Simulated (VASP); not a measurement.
A run of VASP 6.6.1:

The input INCAR:

```
SYSTEM = AlSi12N16
PREC = Accurate ; ENCUT = 520
EDIFF = 1E-6 ; ISMEAR = -1
SIGMA = 0.01 ; LREAL = .False.
LASPH = .True. ; NELM = 120
ALGO = Normal ; ISIF = 2
LWAVE = .False. ; LCHARG = .False.
GGA = PE ; NELECT = 130.0
NBANDS = 86 ; GGA_COMPAT = .False.
```

KPOINTS

```
Automatic mesh
0
Gamma
  1 1 1
  0 0 0
```

The input POSCAR:

```
AlSi12N16
1.0
    7.6633883300      0.0000000000      0.0000000000
   -3.8316941700      6.6366889800      0.0000000000
    0.0000000000      0.0000000000      5.8522780000
Si N Al
12 16 1
Direct
    0.2296127996      0.8244770874      0.3708620814
    0.4108302654      0.2354026239      0.1242157327
    0.8243099051      0.5897216235      0.1239038884
    0.1752804473      0.4057928597      0.3709827182
    0.5941821361      0.7697296069      0.3709632386
    0.7655028383      0.1752382858      0.1235537683
    0.2353701940      0.8240955718      0.8681433110
    0.4056740970      0.2302916416      0.6210190288
    0.8243574682      0.5942779618      0.6210745628
    0.1753583066      0.4106806886      0.8684729263
    0.5901377258      0.7657812526      0.8687733221
    0.7690763277      0.1754682197      0.6209385473
    0.3330918052      0.6669203594      0.3694906496
    0.6668776395      0.3332393618      0.1238596321
    0.9661545276      0.6712945286      0.3710698637
    0.2988950732      0.9682513403      0.1180078937
    0.6659621124      0.6976760571      0.1185107748
    0.3287432651      0.2955330596      0.3711689704
    0.0318487669      0.3330068663      0.1182853925
    0.7047718677      0.0334694003      0.3708205591
    0.3337075543      0.6665789241      0.8684698505
    0.6663782382      0.3335820025      0.6224473615
    0.9684806894      0.6671068982      0.8736295507
    0.2951326820      0.9664569214      0.6211875102
    0.6712648303      0.7049806031      0.6215360924
    0.3313681769      0.2996661447      0.8738564709
    0.0331239491      0.3287558008      0.6214156265
    0.6964024339      0.0317771408      0.8733510267
    0.0027555987      0.0004854830     -0.0149675050
```

Potentials or basis: VASP PAW PBE potentials, release 64 (Si, N, Al).

Command:

```console
$ cat potpaw_PBE.64/Si/POTCAR potpaw_PBE.64/N/POTCAR potpaw_PBE.64/Al/POTCAR > POTCAR
$ mpirun -np 1 vasp_gam > vasp.out
```

Hardware: 1 thread of Intel(R) Xeon(R) Platinum 8259CL CPU @ 2.50GHz (Skylake/Cascade Lake), on a shared host.

Problem. How long does it take, and how much memory?

Solution. Wall time 60 s on 1 thread of Intel(R) Xeon(R) Platinum 8259CL CPU @ 2.50GHz (Skylake/Cascade Lake) (shared host), peak memory 0.39 GiB. Counts: scf iterations 16, k points 1.
